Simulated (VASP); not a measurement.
# Si7B (P-43m) in VASP: notebook

Si7B is run at these levels: PBE; tasks: relaxation of the atoms, single point.

All numbers are computed with VASP 6.6.1; they aren't measurements. Logs are shortened: lines on timing, memory, paths and dates and some standing lists are left out, and cuts for length are marked.

### Step 1. The cell of the first run

It takes space group P-43m (No. 215, cubic). Conventional cell: a = 5.434 Å, b = 5.434 Å, c = 5.434 Å, α = 90.00°, β = 90.00°, γ = 90.00°. Si (site symmetry 3m) has 1 B at 2.14 Å and 3 Si at 2.43 Å within 2.8 Å. Within 3.2 Å of Si (site symmetry -42m) lie 4 Si at 2.43 Å. Within 2.8 Å of B (site symmetry -43m) lie 4 Si at 2.14 Å.

### Step 2. Relaxation of the atoms, PBE (20.06 Å³/atom)

File INCAR:

```
SYSTEM = Si7B
  ALGO = Normal
  EDIFF = 1E-7
  EDIFFG = -0.01
  ENCUT = 520
  GGA = PE
  IBRION = 2
  ISIF = 2
  ISMEAR = 0
  LASPH = .True.
  LCHARG = .False.
  LREAL = .False.
  LWAVE = .False.
  NELM = 60
  NSW = 50
  PREC = Accurate
  SIGMA = 0.1
```

File KPOINTS:

```
k-points
0
Gamma
  6 6 6
  0 0 0
```

File POSCAR:

```
Si7B
1.0
    5.4339478097      0.0000000000      0.0000000000
    0.0000000000      5.4339478097      0.0000000000
    0.0000000000      0.0000000000      5.4339478097
Si B
7 1
Direct
    0.2273313515      0.2273313515      0.2273313515
    0.0000000000      0.5000000000      0.5000000000
    0.5000000000      0.5000000000      0.0000000000
    0.5000000000      0.0000000000      0.5000000000
    0.7726686485      0.2273313515      0.7726686485
    0.7726686485      0.7726686485      0.2273313515
    0.2273313515      0.7726686485      0.7726686485
    0.0000000000      0.0000000000      0.0000000000
```

Potentials or basis: VASP PAW PBE potentials, release 64 (Si, B).

Launch:

```bash
$ cat potpaw_PBE.64/Si/POTCAR potpaw_PBE.64/B/POTCAR > POTCAR
$ mpirun -np 1 vasp_std > vasp.out
```

OUTCAR:

```text
SYSTEM = Si7B
   EDIFF = 1E-7
   EDIFFG = -0.01
   ENCUT = 520
   GGA = PE
   IBRION = 2
   ISIF = 2
   ISMEAR = 0
   LASPH = .True.
   LREAL = .False.
   NELM = 60
   NSW = 50
   PREC = Accurate

 ion  position               nearest neighbor table
   1  0.227  0.227  0.227-   8 2.14   3 2.43   4 2.43   2 2.43
   2  0.000  0.500  0.500-   1 2.43   5 2.43   6 2.43   7 2.43
   3  0.500  0.500  0.000-   1 2.43   5 2.43   6 2.43   7 2.43
   4  0.500  0.000  0.500-   1 2.43   5 2.43   6 2.43   7 2.43
   5  0.773  0.227  0.773-   8 2.14   3 2.43   4 2.43   2 2.43
   6  0.773  0.773  0.227-   8 2.14   3 2.43   4 2.43   2 2.43
   7  0.227  0.773  0.773-   8 2.14   3 2.43   4 2.43   2 2.43
   8  0.000  0.000  0.000-   1 2.14   5 2.14   6 2.14   7 2.14

  LATTYP: Found a simple cubic cell.
 ALAT       =     5.4339478097

  Lattice vectors:

 A1 = (   5.4339478097,   0.0000000000,   0.0000000000)
 A2 = (   0.0000000000,   5.4339478097,   0.0000000000)
 A3 = (   0.0000000000,   0.0000000000,   5.4339478097)

Analysis of symmetry for initial positions (statically):
=====================================================================
 Subroutine PRICEL returns:
 Original cell was already a primitive cell.

 Routine SETGRP: Setting up the symmetry group for a
 simple cubic supercell.

 Subroutine GETGRP returns: Found 24 space group operations
 (whereof 24 operations were pure point group operations)
 out of a pool of 48 trial point group operations.

The static configuration has the point symmetry T_d .

Analysis of symmetry for dynamics (positions and initial velocities):
=====================================================================
 Subroutine PRICEL returns:
 Original cell was already a primitive cell.

 Routine SETGRP: Setting up the symmetry group for a
 simple cubic supercell.

 Subroutine GETGRP returns: Found 24 space group operations
 (whereof 24 operations were pure point group operations)
 out of a pool of 48 trial point group operations.

The dynamic configuration has the point symmetry T_d .

 Subroutine INISYM returns: Found 24 space group operations
 (whereof 24 operations are pure point group operations),
 and found     1 'primitive' translations

----------------------------------------------------------------------------------------

                                     Primitive cell

  volume of cell :     160.4525

  direct lattice vectors                    reciprocal lattice vectors
     5.433947810  0.000000000  0.000000000     0.184028267  0.000000000  0.000000000
     0.000000000  5.433947810  0.000000000     0.000000000  0.184028267  0.000000000
     0.000000000  0.000000000  5.433947810     0.000000000  0.000000000  0.184028267

  length of vectors
     5.433947810  5.433947810  5.433947810     0.184028267  0.184028267  0.184028267

  position of ions in fractional coordinates (direct lattice)
     0.227331351  0.227331351  0.227331351
     0.000000000  0.500000000  0.500000000
     0.500000000  0.500000000  0.000000000
     0.500000000  0.000000000  0.500000000
     0.772668649  0.227331351  0.772668649
     0.772668649  0.772668649  0.227331351
     0.227331351  0.772668649  0.772668649
     0.000000000  0.000000000  0.000000000

  ion indices of the primitive-cell ions
   primitive index   ion index
                 1           1
                 2           2
                 3           3
                 4           4
                 5           5
                 6           6
                 7           7
                 8           8

----------------------------------------------------------------------------------------

 KPOINTS: k-points

Automatic generation of k-mesh.
 Grid dimensions read from file:
 generate k-points for:    6    6    6

 Generating k-lattice:

  Cartesian coordinates                     Fractional coordinates (reciprocal lattice)
     0.030671378  0.000000000  0.000000000     0.166666667  0.000000000  0.000000000
     0.000000000  0.030671378  0.000000000     0.000000000  0.166666667  0.000000000
     0.000000000  0.000000000  0.030671378     0.000000000  0.000000000  0.166666667

  Length of vectors
     0.030671378  0.030671378  0.030671378

  Shift w.r.t. Gamma in fractional coordinates (k-lattice)
     0.000000000  0.000000000  0.000000000

 Subroutine IBZKPT returns following result:
 ===========================================

 Found     20 irreducible k-points:

 Following reciprocal coordinates:
            Coordinates               Weight
  0.000000  0.000000  0.000000      1.000000
  0.166667  0.000000  0.000000      6.000000
  0.333333  0.000000  0.000000      6.000000
  0.500000  0.000000  0.000000      3.000000
  0.166667  0.166667  0.000000     12.000000
  0.333333  0.166667  0.000000     24.000000
[... 12 lines left out ...]
  0.500000  0.500000  0.333333      6.000000
  0.500000  0.500000  0.500000      1.000000
   k-points           NKPTS =     20   k-points in BZ     NKDIM =     20   number of bands    NBANDS=     20
   number of dos      NEDOS =    301   number of ions     NIONS =      8
   total plane-waves  NPLWV =  64000
   dimension x,y,z NGX =    40 NGY =   40 NGZ =   40
   dimension x,y,z NGXF=    80 NGYF=   80 NGZF=   80
   ions per type =               7   1
   NGX,Y,Z   is equivalent  to a cutoff of  12.24, 12.24, 12.24 a.u.
   NGXF,Y,Z  is equivalent  to a cutoff of  24.48, 24.48, 24.48 a.u.
 SYSTEM =  Si7B
   PREC   = accura    normal or accurate (medium, high low for compatibility)
   ISTART =      0    job   : 0-new  1-cont  2-samecut
   ICHARG =      2    charge: 1-file 2-atom 10-const
   ISPIN  =      1    spin polarized calculation?
   LNONCOLLINEAR =      F non collinear calculations
   LSORBIT =      F    spin-orbit coupling
   LASPH  =      T    aspherical Exc in radial PAW
   ENCUT  =  520.0 eV  38.22 Ry    6.18 a.u.  10.10 10.10 10.10*2*pi/ulx,y,z
   NELM   =     60;   NELMIN=  2; NELMDL= -5     # of ELM steps
   EDIFF  = 0.1E-06   stopping-criterion for ELM
   LREAL  =      F    real-space projection
   EDIFFG = -.1E-01   stopping-criterion for IOM
   NSW    =     50    number of steps for IOM
   IBRION =      2    ionic relax: 0-MD 1-quasi-New 2-CG
   NFREE  =      1    steps in history (QN), initial steepest desc. (CG)
   ISIF   =      2    stress and relaxation
   ISYM   =      2    0-nonsym 1-usesym 2-fastsym
   POTIM  = 0.5000    time-step for ionic-motion
   TEBEG  =    0.0;   TEEND  =   0.0 temperature during run
   PSTRESS=    0.0 pullay stress
   NELECT =      31.0000    total number of electrons
   NUPDOWN=      -1.0000    fix difference up-down
   EMIN   =  10.00;   EMAX   =-10.00  energy-range for DOS
   EFERMI =   0.00;   METHOD = LEGACY
   ISMEAR =     0;   SIGMA  =   0.10  broadening in eV -4-tet -1-fermi 0-gaus
   EFERMI_NEDOS =   21; number of points for ismear=-14 and -15
   IALGO  =     38    algorithm
   IMIX   =      4    mixing-type and parameters
     AMIX     =   0.40;   BMIX     =  1.00
     AMIX_MAG =   1.60;   BMIX_MAG =  1.00
  volume/ion in A,a.u.               =      20.06       135.35
  Fermi-wavevector in a.u.,A,eV,Ry     =   0.946411  1.788458 12.186662  0.895694
  Thomas-Fermi vector in A             =   2.074406
   LORBIT       =      0    0 simple, 1 ext, 2 COOP (PROOUT), +10 PAW based schemes
   GGA     = PE    functional components
   LHFCALC =     F    Hartree Fock is set to
   AEXX    =    0.0000 exact exchange contribution
   IVDW    =     0    specifies the selected vdW correction
   LEPSILON=     F    determine dielectric tensor
   LRPA    =     F    only Hartree local field effects (RPA)
 conjugate gradient relaxation of ions
 non-spin polarized calculation
 Gauss-broadening in eV      SIGMA  =   0.10
  energy-cutoff  :      520.00
  volume of cell :      160.45
 maximum number of plane-waves:      4385
   NGX = 21   NGY = 21   NGZ = 21

--------------------------------------- Ionic step        1  -------------------------------------------

 number of electron      31.0000002 magnetization

 Free energy of the ion-electron system (eV)
  ---------------------------------------------------
  ext. energy  EPLUGINS =         0.00000000
  ---------------------------------------------------
  free energy    TOTEN  =       -43.42256097 eV

  energy without entropy =      -43.40858217  energy(sigma->0) =      -43.41557157

------------------------ aborting loop because EDIFF is reached ----------------------------------------

  FORCE on cell =-STRESS in cart. coord.  units (eV):
  Direction    XX          YY          ZZ          XY          YZ          ZX
  --------------------------------------------------------------------------------------
  -------------------------------------------------------------------------------------
  Total       -7.5943190     -7.5943190     -7.5943190     -0.0000000      0.0000000     -0.0000000
  in kB      -75.8320903    -75.8320903    -75.8320903     -0.0000000      0.0000000     -0.0000000
  external PRESSURE =     -75.8320903 kB  Pullay stress =       0.0000000 kB
[... 69 lines left out ...]
  energy  without entropy=      -43.4093336595  energy(sigma->0) =      -43.41618884

--------------------------------------- Ionic step        3  -------------------------------------------

 number of electron      31.0000001 magnetization

 Free energy of the ion-electron system (eV)
  ---------------------------------------------------
  ext. energy  EPLUGINS =         0.00000000
  ---------------------------------------------------
  free energy    TOTEN  =       -43.42314353 eV

  energy without entropy =      -43.40960787  energy(sigma->0) =      -43.41637570

 E-fermi :   4.5846     XC(G=0):  -9.2603

 val. band max:        4.5702620787   @ k =   0.5000   0.5000   0.5000
 cond. band min:       4.6219879351   @ k =   0.1667   0.0000   0.0000
 fundamental gap:      0.0517258564
 Fermi energy:         4.5845917860

 k-point     1 :       0.0000    0.0000    0.0000
  band No.  band energies     occupation
      1      -6.4988      2.00000
      2      -2.4459      2.00000
      3      -2.4459      2.00000
      4      -2.4450      2.00000
      5      -2.4450      2.00000
      6      -2.4450      2.00000
[... 12 lines left out ...]
     19       6.1528      0.00000
[... 471 lines left out ...]
  FREE ENERGIE OF THE ION-ELECTRON SYSTEM (eV)
  ---------------------------------------------------
  free  energy   TOTEN  =       -43.4231435256 eV

  energy  without entropy=      -43.4096078724  energy(sigma->0) =      -43.41637570

 reached required accuracy - stopping structural energy minimisation
```

Run time: 75 s. Hardware: 1 thread of Intel Xeon 8481C, shared host; peak memory 0.26 GiB.

What came out:

```
Free energy               : -43.4231 eV
Energy gained by relaxing : 0.1 meV/atom
Ionic steps               : 3
Pressure after relaxing   : -7.6 GPa
Band gap on the k mesh    : zero (an odd number of electrons rules out a gap without spin polarisation)
```

Forces on the atoms (eV/Å):
```
Si   0.001  0.001  0.001
Si   0.000  0.000  0.000
Si   0.000  0.000  0.000
Si   0.000  0.000  0.000
Si  -0.001  0.001 -0.001
Si  -0.001 -0.001  0.001
Si   0.001 -0.001 -0.001
B    0.000  0.000  0.000
```

Step by step:
```
step  energy change (eV)  largest force (eV/Å)  pressure (GPa)
   1              0.0000                0.0594           -7.58
   2             -0.0005                0.0244           -7.57
   3             -0.0006                0.0020           -7.57
```

Final structure:
```cif
data_structure
_symmetry_space_group_name_H-M 'P 1'
_symmetry_Int_Tables_number 1
_cell_length_a 5.4339
_cell_length_b 5.4339
_cell_length_c 5.4339
_cell_angle_alpha 90.000
_cell_angle_beta 90.000
_cell_angle_gamma 90.000
_cell_volume 160.45
loop_
_atom_site_label
_atom_site_type_symbol
_atom_site_fract_x
_atom_site_fract_y
_atom_site_fract_z
_atom_site_occupancy
Si1 Si 0.22783 0.22783 0.22783 1
Si2 Si 0.00000 0.50000 0.50000 1
Si3 Si 0.50000 0.50000 0.00000 1
Si4 Si 0.50000 0.00000 0.50000 1
Si5 Si 0.77217 0.22783 0.77217 1
Si6 Si 0.77217 0.77217 0.22783 1
Si7 Si 0.22783 0.77217 0.77217 1
B1 B 0.00000 0.00000 0.00000 1
```

Levels at points of the mesh, in eV from the Fermi level:
```csv
k point,band 13,band 14,band 15,band 16,band 17,band 18,band 19,band 20
"(0.00, 0.00, 0.00)",-2.07,0.76,0.76,0.76,1.13,1.13,1.57,1.57
"(0.50, 0.00, 0.00)",-1.37,-1.37,-0.83,-0.83,1.89,1.90,3.60,3.78
"(0.50, 0.50, 0.00)",-0.77,-0.77,-0.68,-0.13,2.81,3.19,3.25,3.25
"(0.50, 0.50, 0.50)",-0.52,-0.52,-0.01,-0.01,1.79,2.22,2.22,2.22
```

Caveat: an odd number of electrons without spin polarisation forces a metal; a magnetic or distorted state may lie lower.

### Step 3. Single point, PBE (16.05 Å³/atom)

This run uses another cell than the first one, of 16.05 Å³/atom.

File INCAR:

```
SYSTEM = Si7B
  PREC = Accurate
  ENCUT = 500
  EDIFF = 1E-6
  ISMEAR = 0
  SIGMA = 0.1
  LREAL = .False.
  LASPH = .True.
  NELM = 120
  ALGO = Normal
  ISIF = 2
  LWAVE = .False.
  LCHARG = .False.
  GGA = PE
  NBANDS = 26
  GGA_COMPAT = .False.
```

File KPOINTS:

```
Automatic mesh
0
Gamma
  6 6 6
  0 0 0
```

File POSCAR:

```
Si7B
1.0
    5.0444302952      0.0000000000      0.0000000000
    0.0000000000      5.0444302952      0.0000000000
    0.0000000000      0.0000000000      5.0444302952
Si B
7 1
Direct
    0.2254480594      0.2254480594      0.2254480594
    0.0000000000      0.5000000000      0.5000000000
    0.5000000000      0.5000000000      0.0000000000
    0.5000000000      0.0000000000      0.5000000000
    0.7745519406      0.2254480594      0.7745519406
    0.7745519406      0.7745519406      0.2254480594
    0.2254480594      0.7745519406      0.7745519406
    0.0000000000      0.0000000000      0.0000000000
```

Potentials or basis: VASP PAW PBE potentials, release 64 (Si, B).

Launch:

```bash
$ cat potpaw_PBE.64/Si/POTCAR potpaw_PBE.64/B/POTCAR > POTCAR
$ mpirun -np 1 vasp_std > vasp.out
```

It took 58 s on 1 thread of Intel Xeon (Emerald Rapids), shared host; peak memory 0.25 GiB.

Results (log left out):

```yaml
Free_energy: -43.0217 eV
Pressure: 15.9 GPa
Largest_force: 0.014 eV/Å
Band_gap_on_the_k_mesh: zero (an odd number of electrons rules out a gap without spin polarisation)
```

Forces on the atoms (eV/Å):
```
Si   0.008  0.008  0.008
Si   0.000  0.000  0.000
Si   0.000  0.000  0.000
Si   0.000  0.000  0.000
Si  -0.008  0.008 -0.008
Si  -0.008 -0.008  0.008
Si   0.008 -0.008 -0.008
B    0.000  0.000  0.000
```

Levels at points of the mesh, in eV from the Fermi level:
| k point | band 14 | band 15 | band 16 | band 17 | band 18 | band 19 |
| --- | --- | --- | --- | --- | --- | --- |
| (0.00, 0.00, 0.00) | 0.75 | 0.75 | 0.87 | 0.87 | 0.87 | 1.23 |
| (0.50, 0.00, 0.00) | -1.86 | -1.07 | -1.07 | 1.71 | 1.80 | 3.48 |
| (0.50, 0.50, 0.00) | -1.08 | -0.83 | -0.16 | 2.84 | 3.32 | 3.32 |
| (0.50, 0.50, 0.50) | -0.60 | 0.03 | 0.03 | 2.22 | 3.30 | 3.30 |

Caveat: the cell stands under pressure; an odd number of electrons without spin polarisation forces a metal; a magnetic or distorted state may lie lower.

The gap in the log of VASP goes by the Fermi energy; the results here count the filled bands.